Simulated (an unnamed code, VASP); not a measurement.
**One calculation of PtSe2, two programs**

POSCAR

```
PtSe2
1.0
    3.7286503610      0.0000000000      0.0000000000
   -1.8643251805      3.2291059344      0.0000000000
    0.0000000000      0.0000000000      5.2771566319
Pt Se
1 2
Direct
    0.0000000000      0.0000000000      0.0000000000
    0.3333333333      0.6666666667      0.2462188973
    0.6666666667      0.3333333333      0.7537811027
```

File INCAR.step1:

```
SYSTEM = PtSe2
  PREC = Accurate
  ENCUT = 520
  EDIFF = 1E-5
  ISMEAR = -1
  SIGMA = 0.02
  LREAL = .False.
  LASPH = .True.
  NELM = 60
  ALGO = Normal
  ISIF = 2
  LWAVE = .True.
  NBANDS = 18
  GGA = PE
  KPAR = 4
```

Contents of INCAR.step2:

```
SYSTEM = PtSe2
  PREC = Accurate
  ENCUT = 520
  EDIFF = 1E-6
  ISMEAR = -1
  SIGMA = 0.02
  LREAL = .False.
  LASPH = .True.
  NELM = 60
  ALGO = Normal
  ISIF = 2
  LWAVE = .False.
  LCHARG = .True.
  GGA = PE
  LHFCALC = .True.
  HFSCREEN = 0.2079
  PRECFOCK = Normal
  LVHAR = .True.
  NBANDS = 18
  ISTART = 1
  KPAR = 4
```

The input KPOINTS:

```
Automatic mesh
0
Gamma
  6 6 4
  0 0 0
```

Input for the unnamed code:

```yaml
crystal:
  lattice:
    - [3.728650361, 0.0, 0.0]
    - [-1.8643251805, 3.2291059344, 0.0]
    - [0.0, 0.0, 5.2771566319]
  atoms:
    - { symbol: Pt, position: [0.0, 0.0, 0.0] }
    - { symbol: Se, position: [0.3333333333, 0.6666666667, 0.2462188973] }
    - { symbol: Se, position: [0.6666666667, 0.3333333333, 0.7537811027] }
kpoints:
  mp_grid: { grid: [6, 6, 4] }
  band_path:
    path:
      - [0.0, 0.0, 0.0]
      - [0.5, 0.0, 0.0]
      - [0.3333333333, 0.3333333333, 0.0]
      - [0.0, 0.0, 0.5]
      - [0.5, 0.0, 0.5]
      - [0.3333333333, 0.3333333333, 0.5]
      - [0.0, 0.25, 0.3333333333]
      - [0.0, 0.283854, 0.294271]
    npoints: 1
hamiltonian:
  xc: hse06
scf:
  occupations: { method: fermi_dirac, width: 0.02 }
  n_extra_bands: 4
output:
  forces: true
  stress: true
  eigenvalues: true
  write_density: true
  write_potential: true
  elf: true
  volumetric_format: npy
```

Alike in both runs: task single point; functional HSE06; k mesh 6 × 6 × 4; occupations fermi-dirac, width 0.02 eV; no spin polarisation.

|  | VASP | unnamed code |
| --- | --- | --- |
| version | VASP 6.6.1 | unnamed code |
| potentials or method | VASP PAW PBE potentials, release 64 (Pt, Se) | plane waves, PAW |
| plane-wave cutoff (eV) | 520 | 420 |
| valence electrons in the cell | 22 | 50 |

|  | VASP | unnamed code | unnamed code less VASP |
| --- | --- | --- | --- |
| pressure (GPa) | -0.8 | -0.6 | +0.20 |
| traceless stress, the component that is largest in VASP (GPa) | 0.47 | 0.40 | -0.072 |
| rms of the force components (eV/Å) | 0.154 | 0.149 | -0.0047 |

Atom by atom the forces differ by 0.005 eV/Å (rms over components). VASP's potentials hold 22 valence electrons a cell and the unnamed code's 50, so a difference there can come from the potentials and not from the codes. The unnamed code's warnings: stress exchange threshold loose, stress scf threshold loose.

Spin-orbit coupling is off throughout.

Time and hardware:

|  | unnamed code | VASP |
| --- | --- | --- |
| wall time | 110 s | not given |
| run on | 4 threads | 4 cores (one MPI rank each) |
| processor | Intel Xeon at 2.7 GHz | Intel Xeon Platinum 8175M (Skylake/Cascade Lake) |
| launch command | `dft run input.yaml --threads 4 --pin off --max-ram 4608MiB --backend cpu --events-out ev --progress --plain --runs-dir out` | `mpirun -np 4 vasp_std > vasp.out` |

Each time is that of a single run on a shared host, so it is rough. A time includes anything else that the run computed. The unnamed code was a development build.
